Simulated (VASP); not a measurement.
# TiAl3 (Immm) in VASP: single point with PBE

Aim: the single point of TiAl3 with PBE.

Program: VASP 6.6.1. These are calculated values, not measurements. Logs are shortened: lines on timing, memory, paths and dates and some standing lists are left out, and cuts for length are marked.

## (1) The cell of the first run

The structure is orthorhombic, space group Immm (No. 71). The conventional cell has a = 3.845 Å, b = 3.986 Å, c = 8.622 Å, α = 90.00°, β = 90.00°, γ = 90.00°. Within 4.0 Å of Ti (site symmetry mmm) lie 12 Al at 2.77 to 2.94 Å and 4 Ti at 3.85 to 3.99 Å. Within 4.0 Å of Al (site symmetry mmm) lie 4 Ti at 2.77 Å and 12 Al at 2.89 to 3.99 Å. Al (site symmetry mm2) has 12 Al at 2.77 to 3.99 Å and 4 Ti at 2.89 to 2.94 Å within 4.0 Å.

## (2) Single point, PBE (normal strain along x +0.0000, normal strain along y +0.0367)

Input file INCAR:

```
SYSTEM = TiAl3
PREC = Accurate
ENCUT = 520
EDIFF = 1E-6
ISMEAR = 0
SIGMA = 0.15
LREAL = .FALSE.
LASPH = .TRUE.
NELM = 80
ALGO = Fast
ISIF = 2
LWAVE = .FALSE.
LCHARG = .FALSE.
GGA = PE
NBANDS = 18
```

Input file KPOINTS:

```
regular mesh
0
G
  14 14 14
  0 0 0
```

Input file POSCAR:

```
TiAl3
1.0
   -1.9225789803      1.9931376289      4.3111351100
    1.9225789803     -1.9931376289      4.3111351100
    1.9225789803      1.9931376289     -4.3111351100
Ti Al
1 3
Direct
    0.0000000000      0.0000000000      0.0000000000
    0.5000000000      0.5000000000      0.0000000000
    0.7500000000      0.2500000000      0.5000000000
    0.2500000000      0.7500000000      0.5000000000
```

Potentials or basis: VASP PAW PBE potentials, release 64 (Ti_sv, Al).

The run is started by

```sh
$ cat potpaw_PBE.64/Ti_sv/POTCAR potpaw_PBE.64/Al/POTCAR > POTCAR
$ mpirun -np 1 vasp_std > vasp.out
```

OUTCAR:

```text
SYSTEM = TiAl3
   PREC = Accurate
   ENCUT = 520
   EDIFF = 1E-6
   ISMEAR = 0
   LREAL = .FALSE.
   LASPH = .TRUE.
   NELM = 80
   ISIF = 2
   GGA = PE

 ion  position               nearest neighbor table
   1  0.000  0.000  0.000-   2 2.77   2 2.77   2 2.77   2 2.77   4 2.89   3 2.89   3 2.89   4 2.89
                             3 2.94   3 2.94   4 2.94   4 2.94
   2  0.500  0.500  0.000-   1 2.77   1 2.77   1 2.77   1 2.77   3 2.89   4 2.89   4 2.89   3 2.89
                             3 2.94   4 2.94   3 2.94   4 2.94
   3  0.750  0.250  0.500-   4 2.77   4 2.77   4 2.77   4 2.77   1 2.89   2 2.89   2 2.89   1 2.89
                             1 2.94   2 2.94   1 2.94   2 2.94
   4  0.250  0.750  0.500-   3 2.77   3 2.77   3 2.77   3 2.77   2 2.89   1 2.89   1 2.89   2 2.89
                             1 2.94   1 2.94   2 2.94   2 2.94

  LATTYP: Found a body centered orthorhombic cell.
 ALAT       =     3.8451579606
 B/A-ratio  =     1.0367000000
 C/A-ratio  =     2.2423708748

  Lattice vectors:

 A1 = (  -1.9225789803,   1.9931376289,   4.3111351100)
 A2 = (   1.9225789803,  -1.9931376289,   4.3111351100)
 A3 = (   1.9225789803,   1.9931376289,  -4.3111351100)

Analysis of symmetry for initial positions (statically):
=====================================================================
 Subroutine PRICEL returns:
 Original cell was already a primitive cell.

 Routine SETGRP: Setting up the symmetry group for a
 body centered orthorhombic supercell.

 Subroutine GETGRP returns: Found  8 space group operations
 (whereof  8 operations were pure point group operations)
 out of a pool of  8 trial point group operations.

The static configuration has the point symmetry D_2h.

Analysis of symmetry for dynamics (positions and initial velocities):
=====================================================================
 Subroutine PRICEL returns:
 Original cell was already a primitive cell.

 Routine SETGRP: Setting up the symmetry group for a
 body centered orthorhombic supercell.

 Subroutine GETGRP returns: Found  8 space group operations
 (whereof  8 operations were pure point group operations)
 out of a pool of  8 trial point group operations.

The dynamic configuration has the point symmetry D_2h.

 Subroutine INISYM returns: Found  8 space group operations
 (whereof  8 operations are pure point group operations),
 and found     1 'primitive' translations

----------------------------------------------------------------------------------------

                                     Primitive cell

  volume of cell :      66.0805

  direct lattice vectors                    reciprocal lattice vectors
    -1.922578980  1.993137629  4.311135110     0.000000000  0.250860750  0.115978736
     1.922578980 -1.993137629  4.311135110     0.260067339  0.000000000  0.115978736
     1.922578980  1.993137629 -4.311135110     0.260067339  0.250860750  0.000000000

  length of vectors
     5.123943157  5.123943157  5.123943157     0.276373267  0.284756191  0.361339365

  position of ions in fractional coordinates (direct lattice)
     0.000000000  0.000000000  0.000000000
     0.500000000  0.500000000  0.000000000
     0.750000000  0.250000000  0.500000000
     0.250000000  0.750000000  0.500000000

  ion indices of the primitive-cell ions
   primitive index   ion index
                 1           1
                 2           2
                 3           3
                 4           4

----------------------------------------------------------------------------------------

 KPOINTS: regular mesh

Automatic generation of k-mesh.
 Grid dimensions read from file:
 generate k-points for:   14   14   14

 Generating k-lattice:

  Cartesian coordinates                     Fractional coordinates (reciprocal lattice)
     0.000000000  0.017918625  0.008284195     0.071428571  0.000000000  0.000000000
     0.018576239  0.000000000  0.008284195     0.000000000  0.071428571 -0.000000000
     0.018576239  0.017918625  0.000000000     0.000000000 -0.000000000  0.071428571

  Length of vectors
     0.019740948  0.020339728  0.025809955

  Shift w.r.t. Gamma in fractional coordinates (k-lattice)
     0.000000000  0.000000000  0.000000000

 Subroutine IBZKPT returns following result:
 ===========================================

 Found    428 irreducible k-points:

 Following reciprocal coordinates:
            Coordinates               Weight
  0.000000  0.000000  0.000000      1.000000
  0.071429  0.000000  0.000000      4.000000
  0.142857 -0.000000  0.000000      4.000000
  0.214286  0.000000 -0.000000      4.000000
  0.285714  0.000000  0.000000      4.000000
  0.357143  0.000000 -0.000000      4.000000
[... 16 lines left out ...]
 -0.000000  0.142857  0.000000      4.000000
  0.071429  0.142857  0.000000      8.000000
 [... further k-points ...]
   k-points           NKPTS =    428   k-points in BZ     NKDIM =    428   number of bands    NBANDS=     18
   number of dos      NEDOS =    301   number of ions     NIONS =      4
   total plane-waves  NPLWV =  64000
   dimension x,y,z NGX =    40 NGY =   40 NGZ =   40
   dimension x,y,z NGXF=    80 NGYF=   80 NGZF=   80
   ions per type =               1   3
   NGX,Y,Z   is equivalent  to a cutoff of  12.98, 12.98, 12.98 a.u.
   NGXF,Y,Z  is equivalent  to a cutoff of  25.96, 25.96, 25.96 a.u.
 SYSTEM =  TiAl3
   PREC   = accura    normal or accurate (medium, high low for compatibility)
   ISTART =      0    job   : 0-new  1-cont  2-samecut
   ICHARG =      2    charge: 1-file 2-atom 10-const
   ISPIN  =      1    spin polarized calculation?
   LNONCOLLINEAR =      F non collinear calculations
   LSORBIT =      F    spin-orbit coupling
   LASPH  =      T    aspherical Exc in radial PAW
   ENCUT  =  520.0 eV  38.22 Ry    6.18 a.u.   9.53  9.53  9.53*2*pi/ulx,y,z
   NELM   =     80;   NELMIN=  2; NELMDL= -5     # of ELM steps
   EDIFF  = 0.1E-05   stopping-criterion for ELM
   LREAL  =      F    real-space projection
   EDIFFG = 0.1E-04   stopping-criterion for IOM
   NSW    =      0    number of steps for IOM
   IBRION =     -1    ionic relax: 0-MD 1-quasi-New 2-CG
   NFREE  =      0    steps in history (QN), initial steepest desc. (CG)
   ISIF   =      2    stress and relaxation
   ISYM   =      2    0-nonsym 1-usesym 2-fastsym
   POTIM  = 0.5000    time-step for ionic-motion
   TEBEG  =    0.0;   TEEND  =   0.0 temperature during run
   PSTRESS=    0.0 pullay stress
   NELECT =      21.0000    total number of electrons
   NUPDOWN=      -1.0000    fix difference up-down
   EMIN   =  10.00;   EMAX   =-10.00  energy-range for DOS
   EFERMI =   0.00;   METHOD = LEGACY
   ISMEAR =     0;   SIGMA  =   0.15  broadening in eV -4-tet -1-fermi 0-gaus
   EFERMI_NEDOS =   21; number of points for ismear=-14 and -15
   IALGO  =     68    algorithm
   IMIX   =      4    mixing-type and parameters
     AMIX     =   0.40;   BMIX     =  1.00
     AMIX_MAG =   1.60;   BMIX_MAG =  1.00
  volume/ion in A,a.u.               =      16.52       111.48
  Fermi-wavevector in a.u.,A,eV,Ry     =   1.117181  2.111166 16.981343  1.248094
  Thomas-Fermi vector in A             =   2.253802
   LORBIT       =      0    0 simple, 1 ext, 2 COOP (PROOUT), +10 PAW based schemes
   GGA     = PE    functional components
   LHFCALC =     F    Hartree Fock is set to
   AEXX    =    0.0000 exact exchange contribution
   IVDW    =     0    specifies the selected vdW correction
   LEPSILON=     F    determine dielectric tensor
   LRPA    =     F    only Hartree local field effects (RPA)
 non-spin polarized calculation
 RMM-DIIS sequential band-by-band and
 Gauss-broadening in eV      SIGMA  =   0.15
  energy-cutoff  :      520.00
  volume of cell :       66.08
 maximum number of plane-waves:      1807
 NGX is ok and might be reduce to    40

 number of electron      21.0000000 magnetization

 Free energy of the ion-electron system (eV)
  ---------------------------------------------------
  ext. energy  EPLUGINS =         0.00000000
  ---------------------------------------------------
  free energy    TOTEN  =       -20.62223596 eV

  energy without entropy =      -20.60052552  energy(sigma->0) =      -20.61138074

 E-fermi :   7.8300     XC(G=0): -10.5756

 val. band max:        7.8287467218   @ k =  -0.2857  -0.2857   0.0714
 cond. band min:       7.8301005402   @ k =  -0.2857  -0.4286   0.2143
 fundamental gap:      0.0013538183
 Fermi energy:         7.8300166944

 k-point     1 :       0.0000    0.0000    0.0000
  band No.  band energies     occupation
      1     -48.7845      2.00000
      2     -25.1058      2.00000
      3     -25.0770      2.00000
      4     -25.0042      2.00000
      5      -2.0230      2.00000
      6       5.1271      2.00000
[... 10 lines left out ...]
     17      11.4431      0.00000
     18      11.5274      0.00000

 k-point     2 :       0.0714    0.0000    0.0000
  band No.  band energies     occupation
      1     -48.7844      2.00000
      2     -25.1066      2.00000
      3     -25.0769      2.00000
      4     -25.0042      2.00000
      5      -1.9638      2.00000
      6       4.8129      2.00000
[... 10 lines left out ...]
     17      11.5462      0.00000
     18      11.6829      0.00000

 k-point     3 :       0.1429   -0.0000    0.0000
  band No.  band energies     occupation
      1     -48.7843      2.00000
      2     -25.1090      2.00000
      3     -25.0768      2.00000
      4     -25.0041      2.00000
      5      -1.7871      2.00000
      6       4.3902      2.00000
[... 10 lines left out ...]
     17      11.6455      0.00000
     18      12.3712      0.00000

 k-point     4 :       0.2143    0.0000   -0.0000
  band No.  band energies     occupation
      1     -48.7842      2.00000
      2     -25.1124      2.00000
      3     -25.0766      2.00000
      4     -25.0040      2.00000
      5      -1.4954      2.00000
      6       3.8624      2.00000
[... 10 lines left out ...]
     17      11.9254      0.00000
     18      13.0693      0.00000

 k-point     5 :       0.2857    0.0000    0.0000
  band No.  band energies     occupation
      1     -48.7840      2.00000
      2     -25.1161      2.00000
      3     -25.0763      2.00000
      4     -25.0039      2.00000
      5      -1.0931      2.00000
      6       3.1492      2.00000
[... 10 lines left out ...]
     17      12.3741      0.00000
     18      13.1047      0.00000

 k-point     6 :       0.3571    0.0000   -0.0000
  band No.  band energies     occupation
      1     -48.7839      2.00000
      2     -25.1195      2.00000
      3     -25.0761      2.00000
      4     -25.0038      2.00000
      5      -0.5873      2.00000
      6       2.3384      2.00000
[... 10 lines left out ...]
     17      12.4072      0.00000
     18      13.3766      0.00000

 k-point     7 :       0.4286    0.0000   -0.0000
  band No.  band energies     occupation
      1     -48.7838      2.00000
      2     -25.1219      2.00000
      3     -25.0760      2.00000
      4     -25.0037      2.00000
      5       0.0069      2.00000
      6       1.5362      2.00000
[... 10 lines left out ...]
     17      12.2083      0.00000
     18      13.5250      0.00000

 k-point     8 :       0.5000    0.0000   -0.0000
  band No.  band energies     occupation
      1     -48.7838      2.00000
      2     -25.1227      2.00000
      3     -25.0759      2.00000
      4     -25.0037      2.00000
      5       0.5193      2.00000
      6       0.9511      2.00000
[... 10 lines left out ...]
     17      12.2784      0.00000
     18      13.2512      0.00000
[... 229 lines left out ...]
     17      11.8393      0.00000
     18      12.8144      0.00000

 k-point    20 :      -0.2143    0.0714    0.0000
  band No.  band energies     occupation
      1     -48.7841      2.00000
      2     -25.1122      2.00000
      3     -25.0777      2.00000
      4     -25.0038      2.00000
      5      -1.4943      2.00000
      6       4.1416      2.00000
[... 10 lines left out ...]
     17      12.0431      0.00000
     18      12.8961      0.00000

 k-point    21 :      -0.1429    0.0714    0.0000
  band No.  band energies     occupation
      1     -48.7843      2.00000
      2     -25.1089      2.00000
      3     -25.0779      2.00000
      4     -25.0039      2.00000
      5      -1.7657      2.00000
      6       4.7779      2.00000
[... 10 lines left out ...]
     17      11.8616      0.00000
     18      12.5007      0.00000

 k-point    22 :      -0.0714    0.0714    0.0000
  band No.  band energies     occupation
      1     -48.7844      2.00000
      2     -25.1065      2.00000
      3     -25.0781      2.00000
      4     -25.0040      2.00000
      5      -1.9217      2.00000
      6       5.2089      2.00000
[... 10 lines left out ...]
     17      11.5526      0.00000
     18      12.0552      0.00000

 k-point    23 :      -0.0000    0.1429    0.0000
  band No.  band energies     occupation
      1     -48.7843      2.00000
      2     -25.1055      2.00000
      3     -25.0816      2.00000
      4     -25.0039      2.00000
      5      -1.7723      2.00000
      6       4.4626      2.00000
[... 10 lines left out ...]
     17      11.5343      0.00000
     18      12.8337      0.00000

 k-point    24 :       0.0714    0.1429    0.0000
  band No.  band energies     occupation
      1     -48.7842      2.00000
      2     -25.1063      2.00000
      3     -25.0815      2.00000
      4     -25.0040      2.00000
      5      -1.6732      2.00000
      6       4.0920      2.00000
[... 10 lines left out ...]
     17      11.8299      0.00000
     18      12.7982      0.00000

 [... further k-points ...]

------------------------ aborting loop because EDIFF is reached ----------------------------------------

  FORCE on cell =-STRESS in cart. coord.  units (eV):
  Direction    XX          YY          ZZ          XY          YZ          ZX
  --------------------------------------------------------------------------------------
  -------------------------------------------------------------------------------------
  Total       -1.0959384     -2.7141913     -0.6147206      0.0000000      0.0000000      0.0000000
  in kB      -26.5719628    -65.8078847    -14.9044263      0.0000000      0.0000000      0.0000000
  external PRESSURE =     -35.7614246 kB  Pullay stress =       0.0000000 kB

 VOLUME and BASIS-vectors are now :
 -----------------------------------------------------------------------------
  energy-cutoff  :      520.00
  volume of cell :       66.08
      direct lattice vectors                 reciprocal lattice vectors
    -1.922578980  1.993137629  4.311135110     0.000000000  0.250860750  0.115978736
     1.922578980 -1.993137629  4.311135110     0.260067339  0.000000000  0.115978736
     1.922578980  1.993137629 -4.311135110     0.260067339  0.250860750  0.000000000

 POSITION                                       TOTAL-FORCE (eV/Angst)
 -----------------------------------------------------------------------------------
      0.00000      0.00000      0.00000         0.000000     -0.000000      0.000000
      0.00000      0.00000      4.31114         0.000000     -0.000000      0.000000
      0.00000      1.99314      2.15557         0.000000      0.000000      0.018054
      1.92258     -0.00000      2.15557        -0.000000     -0.000000     -0.018054
 -----------------------------------------------------------------------------------
    total drift:                               -0.000000     -0.000000      0.000000

  FREE ENERGIE OF THE ION-ELECTRON SYSTEM (eV)
  ---------------------------------------------------
  free  energy   TOTEN  =       -20.6222359645 eV

  energy  without entropy=      -20.6005255186  energy(sigma->0) =      -20.61138074
```

Wall time 15 min (1 thread of Intel Xeon 6975P-C (Granite Rapids), shared host); peak memory 0.62 GiB.

Results:

* Free energy: -20.6222 eV
* Pressure: -3.6 GPa
* Largest force: 0.018 eV/Å
* Band gap on the k mesh: zero (an odd number of electrons rules out a gap without spin polarisation)

Forces in eV/Å, atoms in the order of the input:
```
Ti   0.000  0.000  0.000
Al   0.000  0.000  0.000
Al   0.000  0.000  0.018
Al   0.000  0.000 -0.018
```

Levels at points of the mesh, in eV from the Fermi level:
| k point | band 7 | band 8 | band 9 | band 10 | band 11 | band 12 | band 13 | band 14 | band 15 | band 16 |
| --- | --- | --- | --- | --- | --- | --- | --- | --- | --- | --- |
| (0.00, 0.00, 0.00) | -2.45 | -1.44 | -1.34 | -1.04 | 0.76 | 1.29 | 1.76 | 1.82 | 2.47 | 3.53 |
| (0.50, 0.00, 0.00) | -3.49 | -2.99 | -0.92 | -0.17 | 0.50 | 1.49 | 2.14 | 2.59 | 3.14 | 4.31 |
| (0.00, 0.50, 0.00) | -3.45 | -2.82 | -1.22 | -0.23 | 0.38 | 1.71 | 1.79 | 2.52 | 2.69 | 4.16 |
| (0.50, 0.50, 0.00) | -4.34 | -3.63 | -2.71 | -2.14 | -0.90 | 1.52 | 1.85 | 2.67 | 2.70 | 2.98 |
| (0.50, 0.50, 0.50) | -2.02 | -1.32 | -0.74 | -0.21 | 0.60 | 0.72 | 0.88 | 2.95 | 4.30 | 5.69 |

Caveat: the cell differs from its parent crystal (normal strain along x +0.0000, normal strain along y +0.0367); the stress differs along the axes, from -7 to -1 GPa.
